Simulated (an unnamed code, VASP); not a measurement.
## Two plane-wave programs on Sr4Ti3O10

```
Sr O Ti
1.0
     5.48709    0.00000    0.00000
     0.00000    5.48709    0.00000
     0.00000    0.00000   26.71294
Sr O Ti
8 20 6
Cartesian
  2.7435 0.0000 7.5000
  0.0000 2.7435 7.5000
  0.0000 2.7435 11.4043
  2.7435 0.0000 11.4043
  2.7435 0.0000 15.3086
  0.0000 2.7435 15.3086
  0.0000 2.7435 19.2129
  2.7435 0.0000 19.2129
  0.0000 0.0000 7.5000
  2.7435 2.7435 7.5000
  4.2505 3.9801 9.4522
  1.5070 4.2505 9.4522
  1.2365 1.5070 9.4522
  3.9801 1.2365 9.4522
  2.7435 2.7435 11.4043
  0.0000 0.0000 11.4043
  1.5070 1.2365 13.3565
  4.2505 1.5070 13.3565
  3.9801 4.2505 13.3565
  1.2365 3.9801 13.3565
  0.0000 0.0000 15.3086
  2.7435 2.7435 15.3086
  4.2505 3.9801 17.2608
  1.5070 4.2505 17.2608
  1.2365 1.5070 17.2608
  3.9801 1.2365 17.2608
  2.7435 2.7435 19.2129
  0.0000 0.0000 19.2129
  2.7435 2.7435 9.4522
  0.0000 0.0000 9.4522
  0.0000 0.0000 13.3565
  2.7435 2.7435 13.3565
  2.7435 2.7435 17.2608
  0.0000 0.0000 17.2608
```

Alike in both runs: task single point; functional PBEsol; k mesh 5 × 5 × 1; occupations gaussian, width 0.05 eV; no spin polarisation.

|  | VASP | unnamed code |
| --- | --- | --- |
| version | VASP 6.6.1 | unnamed code |
| potentials or method | VASP PAW PBE potentials, release 64 (Sr_sv, O, Ti_sv) | scalar-relativistic, plane waves, PAW |
| plane-wave cutoff (eV) | 520 | 420 |
| valence electrons in the cell | 272 | 272 |

|  | VASP | unnamed code | unnamed code less VASP |
| --- | --- | --- | --- |
| gap on the k mesh at the Fermi level (eV) | 2.08 | 2.10 | +0.028 |
| least direct gap on the mesh (eV) | 2.08 | 2.10 | +0.028 |
| rms of the force components (eV/Å) | 0.348 | 0.354 | +0.0064 |

VASP's potentials were made for PBE, not for PBEsol. With one functional, cell and mesh, what is left measures potentials, basis and numerics.

How long it took:

|  | VASP | unnamed code |
| --- | --- | --- |
| wall time | not given | 34 s |
| run on | 1 core | 4 threads |
| processor | Intel Xeon Platinum 8488C (Sapphire Rapids) | Intel Xeon Platinum 8259CL (Skylake/Cascade Lake) |
| launch command | `mpirun -np 1 vasp_std > vasp.out` | `dft run input.yaml --threads 4 --pin off --max-ram 10240MiB --backend cpu --events-out ev --progress --plain --runs-dir out` |

Each time is that of a single run on a host shared with other jobs, which can slow it. A run may also have computed things that aren't shown. The unnamed code was a development build. These times show the scale of the cost.
